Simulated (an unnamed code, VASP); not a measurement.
**Two plane-wave programs on Co**

File INCAR:

```
ALGO = Normal
EDIFF = 1E-7
ENCUT = 520
ISIF = 2
ISMEAR = 0
ISPIN = 2
LASPH = True
LCHARG = True
LELF = True
LMAXMIX = 4
LORBIT = 11
LREAL = False
LVHAR = True
LWAVE = False
MAGMOM = 1.558 1.558
NBANDS = 20
NELM = 150
PREC = Accurate
SIGMA = 0.3
```

Contents of KPOINTS:

```
k-points
0
Gamma
  15 15 8
```

File POSCAR:

```
Co
1.0
    2.4273810165      0.0000000000      0.0000000000
   -1.2136905082      2.1021736250      0.0000000000
    0.0000000000      0.0000000000      3.9230481332
Co
2
Direct
    0.3333333333      0.6666666667      0.2500000000
    0.6666666667      0.3333333333      0.7500000000
```

Input for the unnamed code:

```yaml
crystal:
  lattice:
    - [2.4273810165, 0.0, 0.0]
    - [-1.2136905082, 2.102173625, 0.0]
    - [0.0, 0.0, 3.9230481332]
  atoms:
    - { symbol: Co, position: [0.3333333333, 0.6666666667, 0.25], spin: 1.558 }
    - { symbol: Co, position: [0.6666666667, 0.3333333333, 0.75], spin: 1.558 }
hamiltonian:
  xc: lda
  pseudopotentials:
    kind: paw
    paw:
      Co: "pseudopotentials/Co.paw"
basis:
  ecutwfc: 420
  fft_grid_basis: typed
kpoints:
  mp_grid: { grid: [15, 15, 8], shift: [0, 0, 0] }
magnetization:
  spin_polarized: true
scf:
  occupations: { method: gaussian, width: 0.3 }
  lower_state_search: "off"
output:
  stress: true
```

Alike in both runs: task single point; functional LDA; k mesh 15 × 15 × 8; occupations gaussian, width 0.3 eV; collinear spin.

```csv
,VASP,unnamed code
version,VASP 6.6.1,unnamed code
potentials or method,"VASP PAW LDA potentials, release 64 (Co), cutoff 520 eV","plane waves (420 eV) with PAW, scalar-relativistic"
valence electrons in the cell,18,34
```

VASP gave:

| Item | Value |
| --- | --- |
| pressure (GPa) | -2.1 |
| traceless stress, the component that is largest in VASP (GPa) | -0.63 |
| net moment per atom (μB) | 1.40 |
| size of the moment on the site where the two differ most (μB) | 1.39 |

What did the unnamed code give for the same quantities?

Pressure (GPa): -0.4; traceless stress, the component that is largest in VASP (GPa): -0.40; net moment per atom (μB): 1.46; size of the moment on the site where the two differ most (μB): 1.50.

LDA's correlation is that of Perdew and Zunger in VASP and of Perdew and Wang (1992) in the unnamed code. Site moments also hang on the region over which each program counts them. VASP's potentials hold 18 valence electrons a cell and the unnamed code's 34, so a difference there can come from the potentials and not from the codes.

Time and hardware:

|  | unnamed code | VASP |
| --- | --- | --- |
| wall time | 7.1 s | not given |
| run on | 2 threads | 1 core |
| processor | Arm Neoverse V1 | Intel Xeon 6975P-C |
| launch command | `dft run input.yaml --threads 2 --pin off --max-ram 5120MiB --backend cpu --events-out ev --progress --plain --runs-dir out` | `mpirun -np 1 vasp_std > vasp.out` |

Each time is that of a single run on a shared host, so it is rough. A run may also have computed things that aren't shown. The unnamed code was a development build. These times show the scale of the cost.
